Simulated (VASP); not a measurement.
Here is a VASP 6.6.1 calculation.

File INCAR:

```
ALGO = Normal ; EDIFF = 1E-7
ENCUT = 520 ; GGA = PE
ISIF = 2 ; ISMEAR = 0
ISPIN = 2 ; LASPH = T
LCHARG = F ; LORBIT = 11
LREAL = F ; LWAVE = F
MAGMOM = 0 0 0 0.55 0.55 1.44 ; NBANDS = 30
NELM = 150 ; PREC = Accurate
SIGMA = 0.1
```

File KPOINTS:

```
k-points
0
Gamma
  6 6 4
```

Contents of POSCAR:

```
Mg2GaO3
1.0
    3.0778445330      0.0000000000      0.0000000000
   -1.5389222665      2.6654915545      0.0000000000
    0.0000000000      0.0000000000      7.6954856929
Mg Ga O
2 1 3
Direct
    0.3333333333      0.6666666667      0.3415981708
    0.6666666667      0.3333333333      0.6584018292
    0.0000000000      0.0000000000      0.0000000000
    0.3333333333      0.6666666667      0.8131062848
    0.6666666667      0.3333333333      0.1868937152
    0.0000000000      0.0000000000      0.5000000000
```

Potentials or basis: VASP PAW PBE potentials, release 64 (Mg, Ga_d, O).

Launch:

```sh
$ cat potpaw_PBE.64/Mg/POTCAR potpaw_PBE.64/Ga_d/POTCAR potpaw_PBE.64/O/POTCAR > POTCAR
$ mpirun -np 1 vasp_std > vasp.out
```

(1) What does it give for the net moment?

(2) Predict the largest force.

(3) What does it give for the pressure?

## Answers

(1) 0.00 μB per cell.

(2) 0.042 eV/Å.

(3) -0.3 GPa.

Caveat: the k points lie up to 0.39 Å⁻¹ apart.

Timing: the PBE single point behind this (6 atoms in its input) took 2.8 min of wall time on one MPI rank of Intel Xeon 6975P-C (Granite Rapids). The host was shared with other jobs.
